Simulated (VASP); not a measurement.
# MgO (Fm-3m) in VASP: single point with PBE

Aim: the single point of MgO with PBE.

Everything below comes from runs of VASP 6.6.1. Logs are shortened: lines on timing, memory, paths and dates and some standing lists are left out, and cuts for length are marked.

### Step 1. The cell of the first run

The structure is cubic, space group Fm-3m (No. 225). Conventional cell: a = 4.156 Å, b = 4.156 Å, c = 4.156 Å, α = 90.00°, β = 90.00°, γ = 90.00°. Mg (site symmetry m-3m) has 6 O at 2.08 Å within 2.8 Å. Within 2.8 Å of O (site symmetry m-3m) lie 6 Mg at 2.08 Å.

### Step 2. Single point, PBE

INCAR

```
SYSTEM = MgO
  PREC = Accurate
  ENCUT = 840
  EDIFF = 1E-6
  ISMEAR = 0
  SIGMA = 0.02
  LREAL = .False.
  LASPH = .True.
  NELM = 120
  ALGO = Normal
  ISIF = 2
  LWAVE = .False.
  LCHARG = .False.
  GGA = PE
  NBANDS = 15
  GGA_COMPAT = .False.
```

KPOINTS

```
Automatic mesh
0
Gamma
  10 10 10
  0 0 0
```

POSCAR

```
MgO
1.0
    0.0000000000      2.0780359690      2.0780359690
    2.0780359690      0.0000000000      2.0780359690
    2.0780359690      2.0780359690      0.0000000000
Mg O
1 1
Direct
    0.0000000000      0.0000000000      0.0000000000
    0.5000000000      0.5000000000      0.5000000000
```

Potentials or basis: VASP PAW PBE potentials, release 64 (Mg_sv, O).

Command:

```console
> cat potpaw_PBE.64/Mg_sv/POTCAR potpaw_PBE.64/O/POTCAR > POTCAR
> mpirun -np 1 vasp_std > vasp.out
```

OUTCAR:

```text
SYSTEM = MgO
   PREC = Accurate
   ENCUT = 840
   EDIFF = 1E-6
   ISMEAR = 0
   LREAL = .False.
   LASPH = .True.
   NELM = 120
   ISIF = 2
   GGA = PE

 ion  position               nearest neighbor table
   1  0.000  0.000  0.000-   2 2.08   2 2.08   2 2.08   2 2.08   2 2.08   2 2.08
   2  0.500  0.500  0.500-   1 2.08   1 2.08   1 2.08   1 2.08   1 2.08   1 2.08

  LATTYP: Found a face centered cubic cell.
 ALAT       =     4.1560719380

  Lattice vectors:

 A1 = (   0.0000000000,   2.0780359690,   2.0780359690)
 A2 = (   2.0780359690,   0.0000000000,   2.0780359690)
 A3 = (   2.0780359690,   2.0780359690,   0.0000000000)

Analysis of symmetry for initial positions (statically):
=====================================================================
 Subroutine PRICEL returns:
 Original cell was already a primitive cell.

 Routine SETGRP: Setting up the symmetry group for a
 face centered cubic supercell.

 Subroutine GETGRP returns: Found 48 space group operations
 (whereof 48 operations were pure point group operations)
 out of a pool of 48 trial point group operations.

The static configuration has the point symmetry O_h .

Analysis of symmetry for dynamics (positions and initial velocities):
=====================================================================
 Subroutine PRICEL returns:
 Original cell was already a primitive cell.

 Routine SETGRP: Setting up the symmetry group for a
 face centered cubic supercell.

 Subroutine GETGRP returns: Found 48 space group operations
 (whereof 48 operations were pure point group operations)
 out of a pool of 48 trial point group operations.

The dynamic configuration has the point symmetry O_h .

 Subroutine INISYM returns: Found 48 space group operations
 (whereof 48 operations are pure point group operations),
 and found     1 'primitive' translations

----------------------------------------------------------------------------------------

                                     Primitive cell

  volume of cell :      17.9469

  direct lattice vectors                    reciprocal lattice vectors
     0.000000000  2.078035969  2.078035969    -0.240611812  0.240611812  0.240611812
     2.078035969  0.000000000  2.078035969     0.240611812 -0.240611812  0.240611812
     2.078035969  2.078035969  0.000000000     0.240611812  0.240611812 -0.240611812

  length of vectors
     2.938786650  2.938786650  2.938786650     0.416751883  0.416751883  0.416751883

  position of ions in fractional coordinates (direct lattice)
     0.000000000  0.000000000  0.000000000
     0.500000000  0.500000000  0.500000000

  ion indices of the primitive-cell ions
   primitive index   ion index
                 1           1
                 2           2

----------------------------------------------------------------------------------------

 KPOINTS: Automatic mesh

Automatic generation of k-mesh.
 Grid dimensions read from file:
 generate k-points for:   10   10   10

 Generating k-lattice:

  Cartesian coordinates                     Fractional coordinates (reciprocal lattice)
    -0.024061181  0.024061181  0.024061181     0.100000000  0.000000000  0.000000000
     0.024061181 -0.024061181  0.024061181     0.000000000  0.100000000  0.000000000
     0.024061181  0.024061181 -0.024061181     0.000000000  0.000000000  0.100000000

  Length of vectors
     0.041675188  0.041675188  0.041675188

  Shift w.r.t. Gamma in fractional coordinates (k-lattice)
     0.000000000  0.000000000  0.000000000

 Subroutine IBZKPT returns following result:
 ===========================================

 Found     47 irreducible k-points:

 Following reciprocal coordinates:
            Coordinates               Weight
  0.000000  0.000000  0.000000      1.000000
  0.100000  0.000000  0.000000      8.000000
  0.200000  0.000000  0.000000      8.000000
  0.300000  0.000000  0.000000      8.000000
  0.400000  0.000000  0.000000      8.000000
  0.500000  0.000000  0.000000      4.000000
[... 16 lines left out ...]
  0.300000  0.300000  0.000000      6.000000
  0.400000  0.300000  0.000000     24.000000
 [... further k-points ...]
   k-points           NKPTS =     47   k-points in BZ     NKDIM =     47   number of bands    NBANDS=     15
   number of dos      NEDOS =    301   number of ions     NIONS =      2
   total plane-waves  NPLWV =  21952
   dimension x,y,z NGX =    28 NGY =   28 NGZ =   28
   dimension x,y,z NGXF=    56 NGYF=   56 NGZF=   56
   ions per type =               1   1
   NGX,Y,Z   is equivalent  to a cutoff of  15.84, 15.84, 15.84 a.u.
   NGXF,Y,Z  is equivalent  to a cutoff of  31.68, 31.68, 31.68 a.u.
 SYSTEM =  MgO
   PREC   = accura    normal or accurate (medium, high low for compatibility)
   ISTART =      0    job   : 0-new  1-cont  2-samecut
   ICHARG =      2    charge: 1-file 2-atom 10-const
   ISPIN  =      1    spin polarized calculation?
   LNONCOLLINEAR =      F non collinear calculations
   LSORBIT =      F    spin-orbit coupling
   LASPH  =      T    aspherical Exc in radial PAW
   ENCUT  =  840.0 eV  61.74 Ry    7.86 a.u.   6.94  6.94  6.94*2*pi/ulx,y,z
   NELM   =    120;   NELMIN=  2; NELMDL= -5     # of ELM steps
   EDIFF  = 0.1E-05   stopping-criterion for ELM
   LREAL  =      F    real-space projection
[... 7 lines left out ...]
   TEBEG  =    0.0;   TEEND  =   0.0 temperature during run
   PSTRESS=    0.0 pullay stress
   NELECT =      16.0000    total number of electrons
   NUPDOWN=      -1.0000    fix difference up-down
   EMIN   =  10.00;   EMAX   =-10.00  energy-range for DOS
   EFERMI =   0.00;   METHOD = LEGACY
   ISMEAR =     0;   SIGMA  =   0.02  broadening in eV -4-tet -1-fermi 0-gaus
   EFERMI_NEDOS =   21; number of points for ismear=-14 and -15
   IALGO  =     38    algorithm
   IMIX   =      4    mixing-type and parameters
     AMIX     =   0.40;   BMIX     =  1.00
     AMIX_MAG =   1.60;   BMIX_MAG =  1.00
  volume/ion in A,a.u.               =       8.97        60.56
  Fermi-wavevector in a.u.,A,eV,Ry     =   1.575621  2.977492 33.777573  2.482582
  Thomas-Fermi vector in A             =   2.676577
   LORBIT       =      0    0 simple, 1 ext, 2 COOP (PROOUT), +10 PAW based schemes
   GGA     = PE    functional components
   LHFCALC =     F    Hartree Fock is set to
   AEXX    =    0.0000 exact exchange contribution
   IVDW    =     0    specifies the selected vdW correction
   LEPSILON=     F    determine dielectric tensor
   LRPA    =     F    only Hartree local field effects (RPA)
 non-spin polarized calculation
 Gauss-broadening in eV      SIGMA  =   0.02
  energy-cutoff  :      840.00
  volume of cell :       17.95
 maximum number of plane-waves:      1006
   NGX = 13   NGY = 13   NGZ = 13

 number of electron      15.9999997 magnetization

 Free energy of the ion-electron system (eV)
  ---------------------------------------------------
  ext. energy  EPLUGINS =         0.00000000
  ---------------------------------------------------
  free energy    TOTEN  =       -11.83405180 eV

  energy without entropy =      -11.83405180  energy(sigma->0) =      -11.83405180

 E-fermi :   3.4940     XC(G=0): -11.5951

 val. band max:        3.2102094145   @ k =   0.0000   0.0000   0.0000
 cond. band min:       8.3494014419   @ k =   0.0000   0.0000   0.0000
 fundamental gap:      5.1391920275
 Fermi energy:         3.4939505692

 k-point     1 :       0.0000    0.0000    0.0000
  band No.  band energies     occupation
      1     -68.9221      2.00000
      2     -35.6416      2.00000
      3     -35.6416      2.00000
      4     -35.6416      2.00000
      5     -14.2473      2.00000
      6       3.2102      2.00000
      7       3.2102      2.00000
      8       3.2102      2.00000
      9       8.3494      0.00000
     10      19.2438      0.00000
     11      19.2438      0.00000
     12      19.2438      0.00000
     13      23.2650      0.00000
     14      25.0918      0.00000
     15      25.0918      0.00000

 k-point     2 :       0.1000    0.0000    0.0000
  band No.  band energies     occupation
      1     -68.9211      2.00000
      2     -35.6515      2.00000
      3     -35.6425      2.00000
      4     -35.6425      2.00000
      5     -14.1307      2.00000
      6       2.5520      2.00000
      7       3.1375      2.00000
      8       3.1375      2.00000
      9       8.9725      0.00000
     10      17.9827      0.00000
     11      19.4994      0.00000
     12      19.4994      0.00000
     13      24.4289      0.00000
     14      24.4289      0.00000
     15      25.0001      0.00000

 k-point     3 :       0.2000    0.0000    0.0000
  band No.  band energies     occupation
      1     -68.9187      2.00000
      2     -35.6774      2.00000
      3     -35.6451      2.00000
      4     -35.6451      2.00000
      5     -13.8096      2.00000
      6       1.1930      2.00000
      7       2.9535      2.00000
      8       2.9535      2.00000
      9      10.1620      0.00000
     10      16.4828      0.00000
     11      20.0370      0.00000
     12      20.0371      0.00000
     13      23.7550      0.00000
     14      23.7550      0.00000
     15      26.1725      0.00000

 k-point     4 :       0.3000    0.0000    0.0000
  band No.  band energies     occupation
      1     -68.9153      2.00000
      2     -35.7089      2.00000
      3     -35.6482      2.00000
      4     -35.6482      2.00000
      5     -13.3754      2.00000
      6      -0.1849      2.00000
      7       2.7374      2.00000
      8       2.7374      2.00000
      9      11.0556      0.00000
     10      15.8767      0.00000
     11      20.2338      0.00000
     12      20.2338      0.00000
     13      24.1865      0.00000
     14      24.1865      0.00000
     15      25.5863      0.00000
[... 307 lines left out ...]
 k-point    22 :      -0.2000    0.2000    0.0000
  band No.  band energies     occupation
      1     -68.9144      2.00000
      2     -35.7033      2.00000
      3     -35.6671      2.00000
      4     -35.6472      2.00000
      5     -13.2529      2.00000
      6       0.0193      2.00000
      7       1.8173      2.00000
      8       2.7297      2.00000
      9      12.0621      0.00000
     10      15.3418      0.00000
     11      18.8088      0.00000
     12      21.5222      0.00000
     13      21.9946      0.00000
     14      25.0647      0.00000
     15      28.8063      0.00000

 k-point    23 :       0.3000    0.3000    0.0000
  band No.  band energies     occupation
      1     -68.9133      2.00000
      2     -35.7008      2.00000
      3     -35.6637      2.00000
      4     -35.6637      2.00000
      5     -13.1753      2.00000
      6      -0.0381      2.00000
      7       2.2371      2.00000
      8       2.2371      2.00000
      9      12.5081      0.00000
     10      13.7308      0.00000
     11      18.1149      0.00000
     12      21.6542      0.00000
     13      21.6542      0.00000
     14      27.8174      0.00000
     15      31.4532      0.00000

 k-point    24 :       0.4000    0.3000    0.0000
  band No.  band energies     occupation
      1     -68.9112      2.00000
      2     -35.7133      2.00000
      3     -35.6702      2.00000
      4     -35.6672      2.00000
      5     -12.9117      2.00000
      6      -0.4806      2.00000
      7       1.8558      2.00000
      8       2.0837      2.00000
      9      13.1458      0.00000
     10      13.5813      0.00000
     11      17.2679      0.00000
     12      21.9403      0.00000
     13      22.1534      0.00000
     14      28.6025      0.00000
     15      31.0275      0.00000

 [... further k-points ...]

------------------------ aborting loop because EDIFF is reached ----------------------------------------

  FORCE on cell =-STRESS in cart. coord.  units (eV):
  Direction    XX          YY          ZZ          XY          YZ          ZX
  --------------------------------------------------------------------------------------
  -------------------------------------------------------------------------------------
  Total        1.3619339      1.3619339      1.3619339     -0.0000000      0.0000000      0.0000000
  in kB      121.5842805    121.5842805    121.5842805     -0.0000000      0.0000000      0.0000000
  external PRESSURE =     121.5842805 kB  Pullay stress =       0.0000000 kB

 VOLUME and BASIS-vectors are now :
 -----------------------------------------------------------------------------
  energy-cutoff  :      840.00
  volume of cell :       17.95
      direct lattice vectors                 reciprocal lattice vectors
     0.000000000  2.078035969  2.078035969    -0.240611812  0.240611812  0.240611812
     2.078035969  0.000000000  2.078035969     0.240611812 -0.240611812  0.240611812
     2.078035969  2.078035969  0.000000000     0.240611812  0.240611812 -0.240611812

 POSITION                                       TOTAL-FORCE (eV/Angst)
 -----------------------------------------------------------------------------------
      0.00000      0.00000      0.00000        -0.000000     -0.000000     -0.000000
      2.07804      2.07804      2.07804         0.000000      0.000000      0.000000
 -----------------------------------------------------------------------------------
    total drift:                                0.000000      0.000000      0.000000

  FREE ENERGIE OF THE ION-ELECTRON SYSTEM (eV)
  ---------------------------------------------------
  free  energy   TOTEN  =       -11.8340517955 eV

  energy  without entropy=      -11.8340517955  energy(sigma->0) =      -11.83405180
```

Wall time 24 s (1 thread of AMD EPYC 7R13 (Zen 3), shared host); peak memory 0.13 GiB.

Results:

```yaml
Free_energy: -11.8341 eV
Pressure: 12.2 GPa
Band_gap_on_the_k_mesh: 5.14 eV
```

Caveat: the cell stands under pressure. As with any semilocal functional, this PBE gap is likely too small.
